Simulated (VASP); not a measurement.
# MgRuO (P-6m2) in VASP: further runs

The runs below take MgRuO through relaxation of cell and atoms, single point, with PBE.

All numbers are computed with VASP 6.6.1; they aren't measurements. Logs are shortened: lines on timing, memory, paths and dates and some standing lists are left out, and cuts for length are marked.

## (1) The cell of the first run

Symmetry: P-6m2, No. 187, hexagonal system. Conventional cell: a = 4.238 Å, b = 4.238 Å, c = 2.590 Å, α = 90.00°, β = 90.00°, γ = 120.00°. Mg (site symmetry -6m2) has 3 Ru at 2.45 Å and 2 Mg at 2.59 Å and 6 O at 2.77 Å within 3.2 Å. Within 3.2 Å of Ru (site symmetry -6m2) lie 3 Mg at 2.45 Å and 2 Ru at 2.59 Å and 6 O at 2.77 Å. Within 3.4 Å of O (site symmetry -6m2) lie 2 O at 2.59 Å and 6 Mg at 2.77 Å and 6 Ru at 2.77 Å.

## (2) Relaxation of cell and atoms, PBE, collinear spin, ferromagnetic start

INCAR

```
ALGO = Normal ; EDIFF = 1E-7
EDIFFG = -0.04 ; ENCUT = 600
GGA = PE ; GGA_COMPAT = F
IBRION = 2 ; ISIF = 3
ISMEAR = 0 ; ISPIN = 2
LASPH = T ; LCHARG = F
LMAXMIX = 4 ; LORBIT = 11
LREAL = F ; LWAVE = F
MAGMOM = 0 0.3 0.15 ; NELM = 200
NELMIN = 4 ; NSW = 90
PREC = Accurate ; SIGMA = 0.1
```

KPOINTS

```
k-points
0
Gamma
  6 6 6
```

POSCAR

```
MgRuO
1.0
    4.2377549691      0.0000000000      0.0000000000
   -2.1188774846      3.6700034583      0.0000000000
    0.0000000000      0.0000000000      2.5903651649
Mg Ru O
1 1 1
Direct
    0.6666666667      0.3333333333      0.5000000000
    0.3333333333      0.6666666667      0.5000000000
    0.0000000000      0.0000000000      0.0000000000
```

Potentials or basis: VASP PAW PBE potentials, release 64 (Mg, Ru_pv, O).

On the command line:

```
cat potpaw_PBE.64/Mg/POTCAR potpaw_PBE.64/Ru_pv/POTCAR potpaw_PBE.64/O/POTCAR > POTCAR
mpirun -np 1 vasp_std > vasp.out
```

OUTCAR:

```text
EDIFF = 1E-7
   EDIFFG = -0.04
   ENCUT = 600
   GGA = PE
   IBRION = 2
   ISIF = 3
   ISMEAR = 0
   ISPIN = 2
   LASPH = T
   LORBIT = 11
   LREAL = F
   NELM = 200
   NELMIN = 4
   NSW = 90
   PREC = Accurate

 ion  position               nearest neighbor table
   1  0.667  0.333  0.500-   2 2.45   2 2.45   2 2.45   3 2.77   3 2.77   3 2.77   3 2.77   3 2.77
                             3 2.77
   2  0.333  0.667  0.500-   1 2.45   1 2.45   1 2.45
   3  0.000  0.000  0.000-   1 2.77   1 2.77   1 2.77   1 2.77   1 2.77   1 2.77

  LATTYP: Found a hexagonal cell.
 ALAT       =     4.2377549691
 C/A-ratio  =     0.6112588349

  Lattice vectors:

 A1 = (   4.2377549691,   0.0000000000,   0.0000000000)
 A2 = (  -2.1188774846,   3.6700034583,   0.0000000000)
 A3 = (   0.0000000000,   0.0000000000,   2.5903651649)

Analysis of symmetry for initial positions (statically):
=====================================================================
 Subroutine PRICEL returns:
 Original cell was already a primitive cell.

 Routine SETGRP: Setting up the symmetry group for a
 hexagonal supercell.

 Subroutine GETGRP returns: Found 12 space group operations
 (whereof 12 operations were pure point group operations)
 out of a pool of 24 trial point group operations.

The static configuration has the point symmetry D_3h.

Analysis of symmetry for dynamics (positions and initial velocities):
=====================================================================
 Subroutine PRICEL returns:
 Original cell was already a primitive cell.

 Routine SETGRP: Setting up the symmetry group for a
 hexagonal supercell.

 Subroutine GETGRP returns: Found 12 space group operations
 (whereof 12 operations were pure point group operations)
 out of a pool of 24 trial point group operations.

The dynamic configuration has the point symmetry D_3h.

Analysis of structural, dynamic, and magnetic symmetry:
=====================================================================
 Subroutine PRICEL returns:
 Original cell was already a primitive cell.

 Routine SETGRP: Setting up the symmetry group for a
 hexagonal supercell.

 Subroutine GETGRP returns: Found 12 space group operations
 (whereof 12 operations were pure point group operations)
 out of a pool of 24 trial point group operations.

The overall configuration has the point symmetry D_3h.

 Subroutine INISYM returns: Found 12 space group operations
 (whereof 12 operations are pure point group operations),
 and found     1 'primitive' translations

[... 192 lines left out ...]

 E-fermi :   5.6197     XC(G=0): -11.2707

 val. band max:        5.6030979082   @ k =   0.0000   0.0000   0.3333
 cond. band min:       5.6199284358   @ k =   0.1667   0.0000   0.3333
 fundamental gap:      0.0168305276
 Fermi energy:         5.6196991339

 spin component 1

 k-point     1 :       0.0000    0.0000    0.0000
  band No.  band energies     occupation
      1     -36.3359      1.00000
      2     -36.2840      1.00000
      3     -36.2840      1.00000
      4     -11.7914      1.00000
      5       1.4583      1.00000
      6       1.4960      1.00000
      7       1.4960      1.00000
      8       2.3187      1.00000
      9       5.2679      1.00000
     10       5.2679      1.00000
     11       5.3383      0.99997
     12       6.3216      0.00000
     13       6.3216      0.00000
     14      11.0999      0.00000
[... 403 lines left out ...]
      4     -10.9171      1.00000
      5       1.3513      1.00000
      6       1.7951      1.00000
      7       1.8897      1.00000
      8       3.8760      1.00000
      9       4.4798      1.00000
     10       4.9430      1.00000
     11       4.9997      1.00000
     12       5.9900      0.00000
     13       9.1087      0.00000
     14      11.3833      0.00000
     15      11.9562      0.00000

 [... further k-points ...]

 spin component 2

 k-point     1 :       0.0000    0.0000    0.0000
  band No.  band energies     occupation
      1     -36.0942      1.00000
      2     -36.0541      1.00000
      3     -36.0541      1.00000
      4     -11.5838      1.00000
      5       1.5253      1.00000
      6       1.6717      1.00000
      7       1.6717      1.00000
      8       2.4936      1.00000
      9       5.4892      0.96752
     10       5.4892      0.96752
     11       5.4941      0.96210
     12       6.5379      0.00000
     13       6.5379      0.00000
     14      11.1582      0.00000
[... 403 lines left out ...]
      4     -10.6891      1.00000
      5       1.4603      1.00000
      6       1.9658      1.00000
      7       2.0396      1.00000
      8       4.0594      1.00000
      9       4.6704      1.00000
     10       5.1640      1.00000
     11       5.2378      1.00000
     12       6.2089      0.00000
     13       9.1582      0.00000
     14      11.4933      0.00000
     15      11.9626      0.00000

 [... further k-points ...]
[... 5 lines left out ...]
  --------------------------------------------------------------------------------------
  -------------------------------------------------------------------------------------
  Total       -0.0439388     -0.0439388     -0.1036163      0.0000000     -0.0000000      0.0000000
  in kB       -1.7296304     -1.7296304     -4.0788111      0.0000000     -0.0000000      0.0000000
  external PRESSURE =      -2.5126906 kB  Pullay stress =       0.0000000 kB

 VOLUME and BASIS-vectors are now :
 -----------------------------------------------------------------------------
  energy-cutoff  :      600.00
  volume of cell :       40.70
      direct lattice vectors                 reciprocal lattice vectors
     4.239969327 -0.000000000  0.000000000     0.235850763  0.136168501 -0.000000000
    -2.119984664  3.671921148  0.000000000     0.000000000  0.272337003 -0.000000000
     0.000000000  0.000000000  2.614261914    -0.000000000 -0.000000000  0.382517144

 POSITION                                       TOTAL-FORCE (eV/Angst)
 -----------------------------------------------------------------------------------
      2.11998      1.22397      1.30713        -0.000000      0.000000     -0.000000
     -0.00000      2.44795      1.30713         0.000000      0.000000      0.000000
      2.11998      3.67192      0.00000        -0.000000     -0.000000     -0.000000
 -----------------------------------------------------------------------------------
    total drift:                                0.000000     -0.000000     -0.000000

  FREE ENERGIE OF THE ION-ELECTRON SYSTEM (eV)
  ---------------------------------------------------
  free  energy   TOTEN  =       -13.3013599460 eV

  energy  without entropy=      -13.2878293997  energy(sigma->0) =      -13.29459467

 reached required accuracy - stopping structural energy minimisation

 total charge

# of ion       s       p       d       tot
------------------------------------------
    1        0.244   0.160   0.046   0.450
    2        0.278   6.122   6.166  12.565
    3        1.615   3.122   0.000   4.737
--------------------------------------------------
tot          2.137   9.404   6.211  17.752

 magnetization (x)

# of ion       s       p       d       tot
------------------------------------------
    1       -0.003   0.001   0.001  -0.002
    2        0.002   0.000   0.309   0.311
    3        0.001   0.118   0.000   0.119
--------------------------------------------------
tot         -0.001   0.119   0.310   0.428
```

CONTCAR:

```text
MgRuO
   1.00000000000000
     4.2399693269414680   -0.0000000000000302    0.0000000000000000
    -2.1199846635207864    3.6719211484438672    0.0000000000000000
     0.0000000000000000    0.0000000000000000    2.6142619141694596
  Mg              Ru              O
     1     1     1
Direct
     0.6666666667000030    0.3333333332999970    0.5000000000000000
     0.3333333332999970    0.6666666667000030    0.5000000000000000
     1.0000000000000000    1.0000000000000000    0.0000000000000000

  0.00000000E+00  0.00000000E+00  0.00000000E+00
  0.00000000E+00  0.00000000E+00  0.00000000E+00
  0.00000000E+00  0.00000000E+00  0.00000000E+00
```

Wall time 72 s (1 thread of Intel Xeon 6975P-C, shared host); peak memory 0.23 GiB.

Results:

- Free energy: -13.3014 eV
- Relaxed volume: 13.57 Å³/atom
- Relaxed cell: a = 4.240 Å, b = 4.240 Å, c = 2.614 Å, α = 90.00°, β = 90.00°, γ = 120.00°
- Space group after relaxing (to 0.05 Å): P-6m2 (No. 187)
- Energy gained by relaxing: 0.7 meV/atom
- Ionic steps: 2
- Pressure after relaxing: -0.3 GPa
- Net moment: 0.44 μB per cell
- Site moments: Mg -0.00; Ru +0.31; O +0.12 μB
- Valence electrons inside the program's atomic spheres: Mg 0.45; Ru 12.56; O 4.74

The path:
```csv
step,energy change (eV),largest force (eV/Å),pressure (GPa),volume (Å³)
1,0.0000,0.0000,0.85,40.29
2,-0.0021,0.0000,-0.25,40.70
```

Final structure:
```xyz
3
Lattice="4.2400 0.0000 0.0000 -2.1200 3.6719 0.0000 0.0000 0.0000 2.6143" Properties=species:S:1:pos:R:3 pbc="T T T"
Mg    2.1200    1.2240    1.3071
Ru    0.0000    2.4479    1.3071
O     2.1200    3.6719    0.0000
```

Caveat: the k points lie up to 0.40 Å⁻¹ apart in the final cell.

## (3) Single point, PBE, collinear spin, ferromagnetic start

This run uses another cell than the first one, of 13.52 Å³/atom, 1.007 times its volume.

INCAR

```
  ALGO = Normal
  EDIFF = 1E-6
  ENCUT = 600
  GGA = PE
  GGA_COMPAT = F
  ISIF = 2
  ISMEAR = 0
  ISPIN = 2
  LASPH = T
  LCHARG = T
  LELF = T
  LMAXMIX = 4
  LORBIT = 11
  LREAL = F
  LVHAR = T
  LWAVE = F
  MAGMOM = 0 0.3 0.15
  NBANDS = 22
  NELM = 200
  PREC = Accurate
  SIGMA = 0.1
```

KPOINTS

```
k-points
0
Gamma
  12 12 18
```

POSCAR

```
MgRuO
1.0
    4.2466692688      0.0000000000      0.0000000000
   -2.1233346344      3.6777234682      0.0000000000
    0.0000000000      0.0000000000      2.5965800455
Mg Ru O
1 1 1
Direct
    0.6666666667      0.3333333333      0.5000000000
    0.3333333333      0.6666666667      0.5000000000
    0.0000000000      0.0000000000      0.0000000000
```

Potentials or basis: VASP PAW PBE potentials, release 64 (Mg, Ru_pv, O).

On the command line:

```
cat potpaw_PBE.64/Mg/POTCAR potpaw_PBE.64/Ru_pv/POTCAR potpaw_PBE.64/O/POTCAR > POTCAR
mpirun -np 1 vasp_std > vasp.out
```

OUTCAR:

```text
EDIFF = 1E-6
   ENCUT = 600
   GGA = PE
   ISIF = 2
   ISMEAR = 0
   ISPIN = 2
   LASPH = T
   LORBIT = 11
   LREAL = F
   NELM = 200
   PREC = Accurate

 ion  position               nearest neighbor table
   1  0.667  0.333  0.500-   2 2.45   2 2.45   2 2.45   3 2.77   3 2.77   3 2.77   3 2.77   3 2.77
                             3 2.77
   2  0.333  0.667  0.500-   1 2.45   1 2.45   1 2.45
   3  0.000  0.000  0.000-   1 2.77   1 2.77   1 2.77   1 2.77   1 2.77   1 2.77

  LATTYP: Found a hexagonal cell.
 ALAT       =     4.2466692688
 C/A-ratio  =     0.6114391965

  Lattice vectors:

 A1 = (   4.2466692688,   0.0000000000,   0.0000000000)
 A2 = (  -2.1233346344,   3.6777234682,   0.0000000000)
 A3 = (   0.0000000000,   0.0000000000,   2.5965800455)

Analysis of symmetry for initial positions (statically):
=====================================================================
 Subroutine PRICEL returns:
 Original cell was already a primitive cell.

 Routine SETGRP: Setting up the symmetry group for a
 hexagonal supercell.

 Subroutine GETGRP returns: Found 12 space group operations
 (whereof 12 operations were pure point group operations)
 out of a pool of 24 trial point group operations.

The static configuration has the point symmetry D_3h.

Analysis of symmetry for dynamics (positions and initial velocities):
=====================================================================
 Subroutine PRICEL returns:
 Original cell was already a primitive cell.

 Routine SETGRP: Setting up the symmetry group for a
 hexagonal supercell.

 Subroutine GETGRP returns: Found 12 space group operations
 (whereof 12 operations were pure point group operations)
 out of a pool of 24 trial point group operations.

The dynamic configuration has the point symmetry D_3h.

Analysis of structural, dynamic, and magnetic symmetry:
[... 150 lines left out ...]
   NGX = 17   NGY = 17   NGZ = 11

 number of electron      22.0000003 magnetization       0.0226433

 Free energy of the ion-electron system (eV)
  ---------------------------------------------------
  ext. energy  EPLUGINS =         0.00000000
  ---------------------------------------------------
  free energy    TOTEN  =       -13.32275729 eV

  energy without entropy =      -13.30459415  energy(sigma->0) =      -13.31367572

 E-fermi :   5.6630     XC(G=0): -11.2905

 val. band max:        5.6624338727   @ k =   0.3333   0.1667   0.1111
 cond. band min:       5.6659865088   @ k =   0.4167   0.0833   0.2778
 fundamental gap:      0.0035526361
 Fermi energy:         5.6630372326

 spin component 1

 k-point     1 :       0.0000    0.0000    0.0000
  band No.  band energies     occupation
      1     -36.2401      1.00000
      2     -36.1751      1.00000
      3     -36.1751      1.00000
      4     -11.6321      1.00000
      5       1.4713      1.00000
      6       1.6089      1.00000
[... 589 lines left out ...]
     21      22.8460      0.00000
     22      24.5985      0.00000

 [... further k-points ...]

 spin component 2

 k-point     1 :       0.0000    0.0000    0.0000
  band No.  band energies     occupation
      1     -36.2259      1.00000
      2     -36.1630      1.00000
      3     -36.1630      1.00000
      4     -11.6241      1.00000
      5       1.4751      1.00000
      6       1.6171      1.00000
[... 589 lines left out ...]
     21      22.8476      0.00000
     22      24.6006      0.00000

 [... further k-points ...]
[... 5 lines left out ...]
  --------------------------------------------------------------------------------------
  -------------------------------------------------------------------------------------
  Total       -0.0421110     -0.0421110     -0.0140966      0.0000000      0.0000000      0.0000000
  in kB       -1.6637073     -1.6637073     -0.5569222      0.0000000      0.0000000      0.0000000
  external PRESSURE =      -1.2947789 kB  Pullay stress =       0.0000000 kB

 VOLUME and BASIS-vectors are now :
 -----------------------------------------------------------------------------
  energy-cutoff  :      600.00
  volume of cell :       40.55
      direct lattice vectors                 reciprocal lattice vectors
     4.246669269  0.000000000  0.000000000     0.235478663  0.135953669  0.000000000
    -2.123334634  3.677723468  0.000000000     0.000000000  0.271907339  0.000000000
     0.000000000  0.000000000  2.596580046     0.000000000  0.000000000  0.385121961

 POSITION                                       TOTAL-FORCE (eV/Angst)
 -----------------------------------------------------------------------------------
      2.12333      1.22591      1.29829         0.000000     -0.000000      0.000000
     -0.00000      2.45182      1.29829        -0.000000      0.000000      0.000000
      0.00000      0.00000      0.00000         0.000000     -0.000000      0.000000
 -----------------------------------------------------------------------------------
    total drift:                                0.000000     -0.000000     -0.000000

  FREE ENERGIE OF THE ION-ELECTRON SYSTEM (eV)
  ---------------------------------------------------
  free  energy   TOTEN  =       -13.3227572885 eV

  energy  without entropy=      -13.3045941515  energy(sigma->0) =      -13.31367572

 total charge

# of ion       s       p       d       tot
------------------------------------------
    1        0.245   0.159   0.045   0.450
    2        0.281   6.124   6.160  12.566
    3        1.614   3.125   0.000   4.740
--------------------------------------------------
tot          2.141   9.409   6.205  17.756

 magnetization (x)

# of ion       s       p       d       tot
------------------------------------------
    1       -0.000   0.000   0.000  -0.000
    2        0.000   0.000   0.015   0.016
    3        0.000   0.004   0.000   0.004
--------------------------------------------------
tot          0.000   0.004   0.015   0.020
```

Wall time 4.4 min (1 thread of Intel Xeon 6975P-C, shared host); peak memory 0.46 GiB.

What came out:

* Free energy: -13.3228 eV
* Pressure: -0.1 GPa
* Band gap on the k mesh: zero (filled and empty bands overlap)
* Net moment: 0.02 μB per cell
* Valence electrons inside the program's atomic spheres: Mg 0.45; Ru 12.57; O 4.74

Stress tensor (GPa, compression positive):
```
-0.17  0.00  0.00
 0.00 -0.17  0.00
 0.00  0.00 -0.06
```

Levels at points of the mesh, in eV from the Fermi level:
Spin up:
| k point | band 8 | band 9 | band 10 | band 11 | band 12 | band 13 | band 14 | band 15 |
| --- | --- | --- | --- | --- | --- | --- | --- | --- |
| (0.00, 0.00, 0.00) | -3.30 | -0.26 | -0.26 | -0.12 | 0.81 | 0.81 | 5.45 | 5.45 |
| (0.50, 0.00, 0.00) | -1.84 | -1.14 | -0.41 | 0.57 | 0.78 | 1.12 | 2.00 | 6.13 |
| (0.00, 0.00, 0.50) | -1.20 | -1.20 | -0.92 | -0.92 | 0.69 | 1.05 | 6.36 | 9.94 |
| (0.50, 0.00, 0.50) | -1.60 | -0.80 | -0.46 | -0.34 | 0.07 | 4.43 | 5.44 | 5.56 |
Spin down:
```tsv
k point	band 9	band 10	band 11	band 12	band 13	band 14
(0.00, 0.00, 0.00)	-0.25	-0.25	-0.11	0.82	0.82	5.45
(0.50, 0.00, 0.00)	-1.13	-0.40	0.57	0.79	1.13	2.01
(0.00, 0.00, 0.50)	-1.19	-0.91	-0.91	0.70	1.05	6.37
(0.50, 0.00, 0.50)	-0.79	-0.45	-0.33	0.08	4.44	5.44
```
